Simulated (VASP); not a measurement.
# TiTe2 (P-3m1) in VASP: further runs, part 3 of 3

VASP 6.6.1. Earlier steps stand in the parts before.

### 4 Single point, PBE (strain +0.050 along x and y, +0.025 along z)

File INCAR:

```
SYSTEM = TiTe2
PREC = Accurate ; ENCUT = 520
EDIFF = 1E-6 ; ISMEAR = 0
SIGMA = 0.15 ; LREAL = .False.
LASPH = .True. ; NELM = 100
ALGO = Normal ; ISIF = 2
LWAVE = .False. ; LCHARG = .False.
GGA = PE ; NBANDS = 19
```

File KPOINTS:

```
Automatic mesh
0
Gamma
  12 12 8
  0 0 0
```

File POSCAR:

```
TiTe2
1.0
    3.9658509320      0.0000000000      0.0000000000
   -1.9829254660      3.4345276547      0.0000000000
    0.0000000000      0.0000000000      6.6604500000
Ti Te
1 2
Direct
    0.0000000000      0.0000000000      0.0000000000
    0.6666666667      0.3333333333      0.2628000000
    0.3333333333      0.6666666667      0.7372000000
```

Potentials or basis: VASP PAW PBE potentials, release 64 (Ti_sv, Te).

Launch:

```bash
$ cat potpaw_PBE.64/Ti_sv/POTCAR potpaw_PBE.64/Te/POTCAR > POTCAR
$ mpirun -np 1 vasp_std > vasp.out
```

OUTCAR:

```text
SYSTEM = TiTe2
   PREC = Accurate
   ENCUT = 520
   EDIFF = 1E-6
   ISMEAR = 0
   LREAL = .False.
   LASPH = .True.
   NELM = 100
   ISIF = 2
   GGA = PE

 ion  position               nearest neighbor table
   1  0.000  0.000  0.000-   2 2.88   3 2.88   3 2.88   2 2.88   2 2.88   3 2.88
   2  0.667  0.333  0.263-   1 2.88   1 2.88   1 2.88
   3  0.333  0.667  0.737-   1 2.88   1 2.88   1 2.88

  LATTYP: Found a hexagonal cell.
 ALAT       =     3.9658509320
 C/A-ratio  =     1.6794504166

  Lattice vectors:

 A1 = (   3.9658509320,   0.0000000000,   0.0000000000)
 A2 = (  -1.9829254660,   3.4345276547,   0.0000000000)
 A3 = (   0.0000000000,   0.0000000000,   6.6604500000)

Analysis of symmetry for initial positions (statically):
=====================================================================
 Subroutine PRICEL returns:
 Original cell was already a primitive cell.

 Routine SETGRP: Setting up the symmetry group for a
 hexagonal supercell.

 Subroutine GETGRP returns: Found 12 space group operations
 (whereof 12 operations were pure point group operations)
 out of a pool of 24 trial point group operations.

The static configuration has the point symmetry D_3d.

Analysis of symmetry for dynamics (positions and initial velocities):
=====================================================================
 Subroutine PRICEL returns:
 Original cell was already a primitive cell.

 Routine SETGRP: Setting up the symmetry group for a
 hexagonal supercell.

 Subroutine GETGRP returns: Found 12 space group operations
 (whereof 12 operations were pure point group operations)
 out of a pool of 24 trial point group operations.

The dynamic configuration has the point symmetry D_3d.

 Subroutine INISYM returns: Found 12 space group operations
 (whereof 12 operations are pure point group operations),
 and found     1 'primitive' translations

----------------------------------------------------------------------------------------

                                     Primitive cell

  volume of cell :      90.7208

  direct lattice vectors                    reciprocal lattice vectors
     3.965850932  0.000000000  0.000000000     0.252152695  0.145580426  0.000000000
    -1.982925466  3.434527655  0.000000000     0.000000000  0.291160853  0.000000000
     0.000000000  0.000000000  6.660450000     0.000000000  0.000000000  0.150140006

  length of vectors
     3.965850932  3.965850932  6.660450000     0.291160853  0.291160853  0.150140006

  position of ions in fractional coordinates (direct lattice)
     0.000000000  0.000000000  0.000000000
     0.666666667  0.333333333  0.262800000
     0.333333333  0.666666667  0.737200000

  ion indices of the primitive-cell ions
   primitive index   ion index
                 1           1
                 2           2
                 3           3

----------------------------------------------------------------------------------------

 KPOINTS: Automatic mesh

Automatic generation of k-mesh.
 Grid dimensions read from file:
 generate k-points for:   12   12    8

 Generating k-lattice:

  Cartesian coordinates                     Fractional coordinates (reciprocal lattice)
     0.021012725  0.012131702  0.000000000     0.083333333  0.000000000  0.000000000
     0.000000000  0.024263404  0.000000000     0.000000000  0.083333333  0.000000000
     0.000000000  0.000000000  0.018767501     0.000000000  0.000000000  0.125000000

  Length of vectors
     0.024263404  0.024263404  0.018767501

  Shift w.r.t. Gamma in fractional coordinates (k-lattice)
     0.000000000  0.000000000  0.000000000

 Subroutine IBZKPT returns following result:
 ===========================================

 Found    131 irreducible k-points:

 Following reciprocal coordinates:
            Coordinates               Weight
  0.000000  0.000000  0.000000      1.000000
  0.083333 -0.000000  0.000000      6.000000
  0.166667  0.000000  0.000000      6.000000
  0.250000  0.000000  0.000000      6.000000
  0.333333 -0.000000  0.000000      6.000000
  0.416667  0.000000  0.000000      6.000000
[... 16 lines left out ...]
  0.166667  0.000000  0.125000      6.000000
  0.000000  0.166667  0.125000      6.000000
 [... further k-points ...]
   k-points           NKPTS =    131   k-points in BZ     NKDIM =    131   number of bands    NBANDS=     19
   number of dos      NEDOS =    301   number of ions     NIONS =      3
   total plane-waves  NPLWV =  45000
   dimension x,y,z NGX =    30 NGY =   30 NGZ =   50
   dimension x,y,z NGXF=    60 NGYF=   60 NGZF=  100
   ions per type =               1   2
   NGX,Y,Z   is equivalent  to a cutoff of  12.58, 12.58, 12.48 a.u.
   NGXF,Y,Z  is equivalent  to a cutoff of  25.15, 25.15, 24.96 a.u.
 SYSTEM =  TiTe2
   PREC   = accura    normal or accurate (medium, high low for compatibility)
   ISTART =      0    job   : 0-new  1-cont  2-samecut
   ICHARG =      2    charge: 1-file 2-atom 10-const
   ISPIN  =      1    spin polarized calculation?
   LNONCOLLINEAR =      F non collinear calculations
   LSORBIT =      F    spin-orbit coupling
   LASPH  =      T    aspherical Exc in radial PAW
   ENCUT  =  520.0 eV  38.22 Ry    6.18 a.u.   7.37  7.37 12.38*2*pi/ulx,y,z
   NELM   =    100;   NELMIN=  2; NELMDL= -5     # of ELM steps
   EDIFF  = 0.1E-05   stopping-criterion for ELM
   LREAL  =      F    real-space projection
   EDIFFG = 0.1E-04   stopping-criterion for IOM
   NSW    =      0    number of steps for IOM
   IBRION =     -1    ionic relax: 0-MD 1-quasi-New 2-CG
   NFREE  =      0    steps in history (QN), initial steepest desc. (CG)
   ISIF   =      2    stress and relaxation
   ISYM   =      2    0-nonsym 1-usesym 2-fastsym
   POTIM  = 0.5000    time-step for ionic-motion
   TEBEG  =    0.0;   TEEND  =   0.0 temperature during run
   PSTRESS=    0.0 pullay stress
   NELECT =      24.0000    total number of electrons
   NUPDOWN=      -1.0000    fix difference up-down
   EMIN   =  10.00;   EMAX   =-10.00  energy-range for DOS
   EFERMI =   0.00;   METHOD = LEGACY
   ISMEAR =     0;   SIGMA  =   0.15  broadening in eV -4-tet -1-fermi 0-gaus
   EFERMI_NEDOS =   21; number of points for ismear=-14 and -15
   IALGO  =     38    algorithm
   IMIX   =      4    mixing-type and parameters
     AMIX     =   0.40;   BMIX     =  1.00
     AMIX_MAG =   1.60;   BMIX_MAG =  1.00
  volume/ion in A,a.u.               =      30.24       204.07
  Fermi-wavevector in a.u.,A,eV,Ry     =   1.050936  1.985981 15.027178  1.104466
  Thomas-Fermi vector in A             =   2.185959
   LORBIT       =      0    0 simple, 1 ext, 2 COOP (PROOUT), +10 PAW based schemes
   GGA     = PE    functional components
   LHFCALC =     F    Hartree Fock is set to
   AEXX    =    0.0000 exact exchange contribution
   IVDW    =     0    specifies the selected vdW correction
   LEPSILON=     F    determine dielectric tensor
   LRPA    =     F    only Hartree local field effects (RPA)
 non-spin polarized calculation
 Gauss-broadening in eV      SIGMA  =   0.15
  energy-cutoff  :      520.00
  volume of cell :       90.72
 maximum number of plane-waves:      2473
 NGX is ok and might be reduce to    30

 number of electron      24.0000003 magnetization

 Free energy of the ion-electron system (eV)
  ---------------------------------------------------
  ext. energy  EPLUGINS =         0.00000000
  ---------------------------------------------------
  free energy    TOTEN  =       -16.04217537 eV

  energy without entropy =      -16.02546474  energy(sigma->0) =      -16.03382005

 E-fermi :   5.4702     XC(G=0):  -9.3143

 val. band max:        5.4668218896   @ k =   0.0833  -0.0000   0.3750
 cond. band min:       5.4738626878   @ k =   0.0000   0.4167   0.3750
 fundamental gap:      0.0070407982
 Fermi energy:         5.4702057307

 k-point     1 :       0.0000    0.0000    0.0000
  band No.  band energies     occupation
      1     -52.3421      2.00000
      2     -28.5775      2.00000
      3     -28.5775      2.00000
      4     -28.5185      2.00000
      5      -6.2991      2.00000
      6      -5.0642      2.00000
[... 11 lines left out ...]
     18      10.1915      0.00000
     19      10.3985      0.00000
[... 489 lines left out ...]
      3     -28.5787      2.00000
      4     -28.5174      2.00000
      5      -6.0248      2.00000
      6      -5.0132      2.00000
[... 11 lines left out ...]
     18      11.3063      0.00000
     19      11.5735      0.00000

 [... further k-points ...]

------------------------ aborting loop because EDIFF is reached ----------------------------------------

  FORCE on cell =-STRESS in cart. coord.  units (eV):
  Direction    XX          YY          ZZ          XY          YZ          ZX
  --------------------------------------------------------------------------------------
  -------------------------------------------------------------------------------------
  Total       -3.1696711     -3.1696711     -2.5408948     -0.0000000      0.0000000      0.0000000
  in kB      -55.9780545    -55.9780545    -44.8735356     -0.0000000      0.0000000      0.0000000
  external PRESSURE =     -52.2765482 kB  Pullay stress =       0.0000000 kB

 VOLUME and BASIS-vectors are now :
 -----------------------------------------------------------------------------
  energy-cutoff  :      520.00
  volume of cell :       90.72
      direct lattice vectors                 reciprocal lattice vectors
     3.965850932  0.000000000  0.000000000     0.252152695  0.145580426  0.000000000
    -1.982925466  3.434527655  0.000000000     0.000000000  0.291160853  0.000000000
     0.000000000  0.000000000  6.660450000     0.000000000  0.000000000  0.150140006

 POSITION                                       TOTAL-FORCE (eV/Angst)
 -----------------------------------------------------------------------------------
      0.00000      0.00000      0.00000        -0.000000      0.000000      0.000000
      1.98293      1.14484      1.75037        -0.000000      0.000000     -0.763244
     -0.00000      2.28969      4.91008         0.000000      0.000000      0.763244
 -----------------------------------------------------------------------------------
    total drift:                               -0.000000      0.000000      0.000000

  FREE ENERGIE OF THE ION-ELECTRON SYSTEM (eV)
  ---------------------------------------------------
  free  energy   TOTEN  =       -16.0421753697 eV

  energy  without entropy=      -16.0254647394  energy(sigma->0) =      -16.03382005
```

OSZICAR:

```text
N       E                     dE             d eps       ncg     rms          rms(c)
DAV:   1     0.173542664215E+03    0.17354E+03   -0.10646E+04  4978   0.115E+03
DAV:   2    -0.253806894766E+01   -0.17608E+03   -0.17156E+03  5258   0.288E+02
DAV:   3    -0.184687391725E+02   -0.15931E+02   -0.15529E+02  7694   0.814E+01
DAV:   4    -0.190195385854E+02   -0.55080E+00   -0.54848E+00  6656   0.142E+01
DAV:   5    -0.190393139304E+02   -0.19775E-01   -0.19765E-01  7169   0.255E+00    0.116E+01
DAV:   6    -0.199720199247E+02   -0.93271E+00   -0.54928E+01  5238   0.393E+01    0.204E+01
DAV:   7    -0.166187697462E+02    0.33533E+01   -0.62896E+01  6262   0.399E+01    0.686E+00
DAV:   8    -0.161643763589E+02    0.45439E+00   -0.15595E+00  5871   0.735E+00    0.331E+00
DAV:   9    -0.161632384347E+02    0.11379E-02   -0.25696E+00  6136   0.883E+00    0.335E+00
DAV:  10    -0.161149157444E+02    0.48323E-01   -0.23714E+00  5999   0.888E+00    0.206E+00
DAV:  11    -0.160477527291E+02    0.67163E-01   -0.20188E-01  5898   0.269E+00    0.868E-01
DAV:  12    -0.160431307544E+02    0.46220E-02   -0.15367E-02  7240   0.706E-01    0.478E-01
DAV:  13    -0.160425124430E+02    0.61831E-03   -0.14586E-03  6874   0.179E-01    0.226E-01
DAV:  14    -0.160422914159E+02    0.22103E-03   -0.36348E-04  6500   0.110E-01    0.129E-01
DAV:  15    -0.160421951898E+02    0.96226E-04   -0.22931E-04  7253   0.774E-02    0.715E-02
DAV:  16    -0.160421748576E+02    0.20332E-04   -0.85895E-05  6345   0.522E-02    0.935E-03
DAV:  17    -0.160421753697E+02   -0.51213E-06   -0.25120E-06  5519   0.130E-02
   1 F= -.16042175E+02 E0= -.16033820E+02  d E =-.167106E-01
```

stdout:

```text
POSCAR found type information on POSCAR TiTe
 POSCAR found :  2 types and       3 ions
 scaLAPACK will be used
 LDA part: xc-table for (Slater+PW92), standard interpolation
 POSCAR, INCAR and KPOINTS ok, starting setup
 FFT: planning ... GRIDC
 FFT: planning ... GRID_SOFT
 FFT: planning ... GRID
 WAVECAR not read
 entering main loop
```

Wall time 2 min (1 thread of Intel Xeon 6975P-C (Granite Rapids), shared host); peak memory 0.36 GiB.

Results:

- Free energy: -16.0422 eV
- Pressure: -5.2 GPa
- Largest force: 0.763 eV/Å
- Band gap on the k mesh: zero (bands 12 and 13 overlap by 0.51 eV)

Forces in eV/Å, atoms in the order of the input:
```
Ti   0.000  0.000  0.000
Te   0.000  0.000 -0.763
Te   0.000  0.000  0.763
```

Stress tensor (GPa, compression positive):
```
-5.60  0.00  0.00
 0.00 -5.60  0.00
 0.00  0.00 -4.49
```

Caveat: the cell differs from its parent crystal (strain +0.050 along x and y, +0.025 along z); the cell stands under tension; spin-orbit coupling is left out, which moves the levels of the heavy elements; this functional lacks dispersion, which binds layers or chains, so the pressure and a relaxed spacing across them are unreliable.

### 5 Single point, PBE (strain +0.050 along x and y, +0.050 along z)

File INCAR:

```
PREC = Accurate
ENCUT = 520
EDIFF = 1E-7
ISMEAR = 0
SIGMA = 0.15
LREAL = False
LASPH = True
NELM = 80
ALGO = Normal
ISIF = 2
LWAVE = False
LCHARG = False
GGA = PE
NBANDS = 19
```

File KPOINTS:

```
Automatic mesh
0
Gamma
  12 12 8
```

POSCAR: that of step 4 with these lines changed.

```diff
@@ -4,3 +4,3 @@
    -1.9829254660      3.4345276547      0.0000000000
-    0.0000000000      0.0000000000      6.6604500000
+    0.0000000000      0.0000000000      6.8229000000
 Ti Te
```

Launch:

```bash
$ cat potpaw_PBE.64/Ti_sv/POTCAR potpaw_PBE.64/Te/POTCAR > POTCAR
$ mpirun -np 1 vasp_std > vasp.out
```

It took 2.1 min on 1 thread of Intel Xeon 6975P-C (Granite Rapids), shared host; peak memory 0.38 GiB.

The run converged. Its results:

| Property | Result |
| --- | --- |
| Free energy | -15.9695 eV |
| Pressure | -6.1 GPa |
| Largest force | 0.992 eV/Å |
| Band gap on the k mesh | zero (bands 12 and 13 overlap by 0.46 eV) |

Forces in eV/Å, atoms in the order of the input:
```
Ti   0.000  0.000  0.000
Te   0.000  0.000 -0.992
Te   0.000  0.000  0.992
```

Levels at points of the mesh, in eV from the Fermi level:
```csv
k point,band 9,band 10,band 11,band 12,band 13,band 14,band 15,band 16
"(0.00, 0.00, 0.00)",-1.49,0.31,0.32,0.32,0.34,0.73,0.73,2.46
"(0.50, 0.00, 0.00)",-2.33,-2.07,-1.56,-1.04,0.02,0.87,1.14,2.05
"(0.00, 0.00, 0.50)",-1.43,-1.43,0.32,0.32,0.48,0.48,0.72,2.77
"(0.50, 0.00, 0.50)",-2.08,-1.77,-0.99,-0.63,-0.14,0.87,1.12,2.15
```

Caveat: the cell differs from its parent crystal (strain +0.050 along x and y, +0.050 along z); the cell stands under tension; spin-orbit coupling is left out, which moves the levels of the heavy elements; this functional lacks dispersion, which binds layers or chains, so the pressure and a relaxed spacing across them are unreliable.

### 6 Overview

```tsv
cell	gap on the mesh (eV)	pressure (GPa)	largest force (eV/Å)
a = 3.966, b = 3.966, c = 6.498 Å, angles 90.0, 90.0, 120.0°, 3 atoms	none	-4.1	0.53
a = 3.871, b = 3.871, c = 6.823 Å, angles 90.0, 90.0, 120.0°, 3 atoms	none	-4.4	0.79
a = 3.966, b = 3.966, c = 6.660 Å, angles 90.0, 90.0, 120.0°, 3 atoms	none	-5.2	0.76
a = 3.966, b = 3.966, c = 6.823 Å, angles 90.0, 90.0, 120.0°, 3 atoms	none	-6.1	0.99
```

Alike in all rows: task single point; level PBE; potentials or basis VASP PAW PBE potentials, release 64 (Ti_sv, Te); no spin polarisation; k mesh 12 × 12 × 8; cutoff (eV) 520; smearing gaussian 0.15 eV.

Caveats: the cell stands under tension; spin-orbit coupling is left out, which moves the levels of the heavy elements; this functional lacks dispersion, which binds layers or chains, so the pressure and a relaxed spacing across them are unreliable.

Absolute energies hang on the potentials; compare differences alone.
